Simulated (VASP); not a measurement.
# CsI (Fm-3m) in VASP: a series of runs, part 2 of 2

VASP 6.6.1. The steps go on from the part before.

## 3. Single point, PBE (66.63 Å³/atom)

This run uses another cell than the first one, of 66.63 Å³/atom.

Input file INCAR:

```
PREC = Accurate
ENCUT = 500
EDIFF = 1E-6
ISMEAR = 0
SIGMA = 0.02
LREAL = False
LASPH = True
NELM = 120
ALGO = Normal
ISIF = 2
LWAVE = False
LCHARG = False
GGA = PE
NBANDS = 15
GGA_COMPAT = False
```

Input file KPOINTS:

```
regular mesh
0
Gamma
  6 6 6
```

Input file POSCAR:

```
CsI
1.0
    0.0000000000      4.0541135458      4.0541135458
    4.0541135458      0.0000000000      4.0541135458
    4.0541135458      4.0541135458      0.0000000000
Cs I
1 1
Direct
    0.0000000000      0.0000000000      0.0000000000
    0.5000000000      0.5000000000      0.5000000000
```

Potentials or basis: VASP PAW PBE potentials, release 64 (Cs_sv, I).

Started as:

```bash
$ cat potpaw_PBE.64/Cs_sv/POTCAR potpaw_PBE.64/I/POTCAR > POTCAR
$ mpirun -np 1 vasp_std > vasp.out
```

OUTCAR:

```text
PREC = Accurate
   ENCUT = 500
   EDIFF = 1E-6
   ISMEAR = 0
   LREAL = False
   LASPH = True
   NELM = 120
   ISIF = 2
   GGA = PE

 ion  position               nearest neighbor table
   1  0.000  0.000  0.000-
   2  0.500  0.500  0.500-

  LATTYP: Found a face centered cubic cell.
 ALAT       =     8.1082270916

  Lattice vectors:

 A1 = (   0.0000000000,   4.0541135458,   4.0541135458)
 A2 = (   4.0541135458,   0.0000000000,   4.0541135458)
 A3 = (   4.0541135458,   4.0541135458,   0.0000000000)

Analysis of symmetry for initial positions (statically):
=====================================================================
 Subroutine PRICEL returns:
 Original cell was already a primitive cell.

 Routine SETGRP: Setting up the symmetry group for a
 face centered cubic supercell.

 Subroutine GETGRP returns: Found 48 space group operations
 (whereof 48 operations were pure point group operations)
 out of a pool of 48 trial point group operations.

The static configuration has the point symmetry O_h .

Analysis of symmetry for dynamics (positions and initial velocities):
=====================================================================
 Subroutine PRICEL returns:
 Original cell was already a primitive cell.

 Routine SETGRP: Setting up the symmetry group for a
 face centered cubic supercell.

 Subroutine GETGRP returns: Found 48 space group operations
 (whereof 48 operations were pure point group operations)
 out of a pool of 48 trial point group operations.

The dynamic configuration has the point symmetry O_h .

 Subroutine INISYM returns: Found 48 space group operations
 (whereof 48 operations are pure point group operations),
 and found     1 'primitive' translations

----------------------------------------------------------------------------------------

                                     Primitive cell

  volume of cell :     133.2655

  direct lattice vectors                    reciprocal lattice vectors
     0.000000000  4.054113546  4.054113546    -0.123331523  0.123331523  0.123331523
     4.054113546  0.000000000  4.054113546     0.123331523 -0.123331523  0.123331523
     4.054113546  4.054113546  0.000000000     0.123331523  0.123331523 -0.123331523

  length of vectors
     5.733382360  5.733382360  5.733382360     0.213616465  0.213616465  0.213616465

  position of ions in fractional coordinates (direct lattice)
     0.000000000  0.000000000  0.000000000
     0.500000000  0.500000000  0.500000000

  ion indices of the primitive-cell ions
   primitive index   ion index
                 1           1
                 2           2

----------------------------------------------------------------------------------------

 KPOINTS: regular mesh

Automatic generation of k-mesh.
 Grid dimensions read from file:
 generate k-points for:    6    6    6

 Generating k-lattice:

  Cartesian coordinates                     Fractional coordinates (reciprocal lattice)
    -0.020555254  0.020555254  0.020555254     0.166666667  0.000000000  0.000000000
     0.020555254 -0.020555254  0.020555254     0.000000000  0.166666667  0.000000000
     0.020555254  0.020555254 -0.020555254     0.000000000  0.000000000  0.166666667

  Length of vectors
     0.035602744  0.035602744  0.035602744

  Shift w.r.t. Gamma in fractional coordinates (k-lattice)
     0.000000000  0.000000000  0.000000000

 Subroutine IBZKPT returns following result:
 ===========================================

 Found     16 irreducible k-points:

 Following reciprocal coordinates:
            Coordinates               Weight
  0.000000  0.000000  0.000000      1.000000
  0.166667  0.000000  0.000000      8.000000
  0.333333  0.000000  0.000000      8.000000
  0.500000  0.000000  0.000000      4.000000
  0.166667  0.166667  0.000000      6.000000
  0.333333  0.166667  0.000000     24.000000
[... 8 lines left out ...]
 -0.333333  0.333333  0.166667     24.000000
 -0.333333  0.500000  0.166667     12.000000
   k-points           NKPTS =     16   k-points in BZ     NKDIM =     16   number of bands    NBANDS=     15
   number of dos      NEDOS =    301   number of ions     NIONS =      2
   total plane-waves  NPLWV =  74088
   dimension x,y,z NGX =    42 NGY =   42 NGZ =   42
   dimension x,y,z NGXF=    84 NGYF=   84 NGZF=   84
   ions per type =               1   1
   NGX,Y,Z   is equivalent  to a cutoff of  12.18, 12.18, 12.18 a.u.
   NGXF,Y,Z  is equivalent  to a cutoff of  24.36, 24.36, 24.36 a.u.
 SYSTEM =  unknown system
   PREC   = accura    normal or accurate (medium, high low for compatibility)
   ISTART =      0    job   : 0-new  1-cont  2-samecut
   ICHARG =      2    charge: 1-file 2-atom 10-const
   ISPIN  =      1    spin polarized calculation?
   LNONCOLLINEAR =      F non collinear calculations
   LSORBIT =      F    spin-orbit coupling
   LASPH  =      T    aspherical Exc in radial PAW
   ENCUT  =  500.0 eV  36.75 Ry    6.06 a.u.  10.45 10.45 10.45*2*pi/ulx,y,z
   NELM   =    120;   NELMIN=  2; NELMDL= -5     # of ELM steps
   EDIFF  = 0.1E-05   stopping-criterion for ELM
   LREAL  =      F    real-space projection
   EDIFFG = 0.1E-04   stopping-criterion for IOM
   NSW    =      0    number of steps for IOM
   IBRION =     -1    ionic relax: 0-MD 1-quasi-New 2-CG
   NFREE  =      0    steps in history (QN), initial steepest desc. (CG)
   ISIF   =      2    stress and relaxation
   ISYM   =      2    0-nonsym 1-usesym 2-fastsym
   POTIM  = 0.5000    time-step for ionic-motion
   TEBEG  =    0.0;   TEEND  =   0.0 temperature during run
   PSTRESS=    0.0 pullay stress
   NELECT =      16.0000    total number of electrons
   NUPDOWN=      -1.0000    fix difference up-down
   EMIN   =  10.00;   EMAX   =-10.00  energy-range for DOS
   EFERMI =   0.00;   METHOD = LEGACY
   ISMEAR =     0;   SIGMA  =   0.02  broadening in eV -4-tet -1-fermi 0-gaus
   EFERMI_NEDOS =   21; number of points for ismear=-14 and -15
   IALGO  =     38    algorithm
   IMIX   =      4    mixing-type and parameters
     AMIX     =   0.40;   BMIX     =  1.00
     AMIX_MAG =   1.60;   BMIX_MAG =  1.00
  volume/ion in A,a.u.               =      66.63       449.66
  Fermi-wavevector in a.u.,A,eV,Ry     =   0.807623  1.526187  8.874477  0.652256
  Thomas-Fermi vector in A             =   1.916277
   LORBIT       =      0    0 simple, 1 ext, 2 COOP (PROOUT), +10 PAW based schemes
   GGA     = PE    functional components
   LHFCALC =     F    Hartree Fock is set to
   AEXX    =    0.0000 exact exchange contribution
   IVDW    =     0    specifies the selected vdW correction
   LEPSILON=     F    determine dielectric tensor
   LRPA    =     F    only Hartree local field effects (RPA)
 non-spin polarized calculation
 Gauss-broadening in eV      SIGMA  =   0.02
  energy-cutoff  :      500.00
  volume of cell :      133.27
 maximum number of plane-waves:      3402
 NGX is ok and might be reduce to    42
   NGX = 21   NGY = 21   NGZ = 21

 number of electron      15.9999997 magnetization

 Free energy of the ion-electron system (eV)
  ---------------------------------------------------
  ext. energy  EPLUGINS =         0.00000000
  ---------------------------------------------------
  free energy    TOTEN  =        -5.48355798 eV

  energy without entropy =       -5.48355798  energy(sigma->0) =       -5.48355798

 E-fermi :  -1.0955     XC(G=0):  -6.3089

 val. band max:       -1.2010350253   @ k =   0.0000   0.0000   0.0000
 cond. band min:       2.4739508933   @ k =   0.0000   0.0000   0.0000
 fundamental gap:      3.6749859187
 Fermi energy:        -1.0955413211

 k-point     1 :       0.0000    0.0000    0.0000
  band No.  band energies     occupation
      1     -21.4015      2.00000
      2     -11.3066      2.00000
      3      -8.1842      2.00000
      4      -8.1842      2.00000
      5      -8.1842      2.00000
      6      -1.2010      2.00000
      7      -1.2010      2.00000
      8      -1.2010      2.00000
      9       2.4740      0.00000
     10       4.4424      0.00000
     11       4.4424      0.00000
     12       4.4424      0.00000
     13       4.9297      0.00000
     14       4.9297      0.00000
[... 257 lines left out ...]
      2     -11.2925      2.00000
      3      -8.2669      2.00000
      4      -8.2379      2.00000
      5      -8.1884      2.00000
      6      -1.4722      2.00000
      7      -1.4515      2.00000
      8      -1.3596      2.00000
      9       3.8703      0.00000
     10       4.8598      0.00000
     11       5.1055      0.00000
     12       5.4909      0.00000
     13       6.2260      0.00000
     14       6.7492      0.00000
     15       7.4267      0.00000

------------------------ aborting loop because EDIFF is reached ----------------------------------------

  FORCE on cell =-STRESS in cart. coord.  units (eV):
  Direction    XX          YY          ZZ          XY          YZ          ZX
  --------------------------------------------------------------------------------------
  -------------------------------------------------------------------------------------
  Total       -0.5024443     -0.5024443     -0.5024443     -0.0000000      0.0000000      0.0000000
  in kB       -6.0406104     -6.0406104     -6.0406104     -0.0000000      0.0000000      0.0000000
  external PRESSURE =      -6.0406104 kB  Pullay stress =       0.0000000 kB

 VOLUME and BASIS-vectors are now :
 -----------------------------------------------------------------------------
  energy-cutoff  :      500.00
  volume of cell :      133.27
      direct lattice vectors                 reciprocal lattice vectors
     0.000000000  4.054113546  4.054113546    -0.123331523  0.123331523  0.123331523
     4.054113546  0.000000000  4.054113546     0.123331523 -0.123331523  0.123331523
     4.054113546  4.054113546  0.000000000     0.123331523  0.123331523 -0.123331523

 POSITION                                       TOTAL-FORCE (eV/Angst)
 -----------------------------------------------------------------------------------
      0.00000      0.00000      0.00000        -0.000000      0.000000      0.000000
      4.05411      4.05411      4.05411         0.000000     -0.000000     -0.000000
 -----------------------------------------------------------------------------------
    total drift:                               -0.000000     -0.000000     -0.000000

  FREE ENERGIE OF THE ION-ELECTRON SYSTEM (eV)
  ---------------------------------------------------
  free  energy   TOTEN  =        -5.4835579832 eV

  energy  without entropy=       -5.4835579832  energy(sigma->0) =       -5.48355798
```

It took 29 s on 1 thread of Intel Xeon Platinum 8259CL at 2.50GHz (Skylake/Cascade Lake), shared host; peak memory 0.26 GiB.

What came out:

```
Free energy            : -5.4836 eV
Pressure               : -0.6 GPa
Band gap on the k mesh : 3.67 eV
```

Levels at points of the mesh, in eV from the valence-band top:
```tsv
k point	band 5	band 6	band 7	band 8	band 9	band 10	band 11	band 12
(0.00, 0.00, 0.00)	-6.98	0.00	0.00	0.00	3.68	5.64	5.64	5.64
(0.50, 0.00, 0.00)	-6.96	-0.62	-0.24	-0.24	5.64	6.05	7.08	7.08
(0.50, 0.50, 0.00)	-7.02	-0.28	-0.10	-0.10	4.58	5.54	6.80	6.99
```

Caveat: spin-orbit coupling is left out, which moves the levels of the heavy elements. A k mesh can miss the band edges.
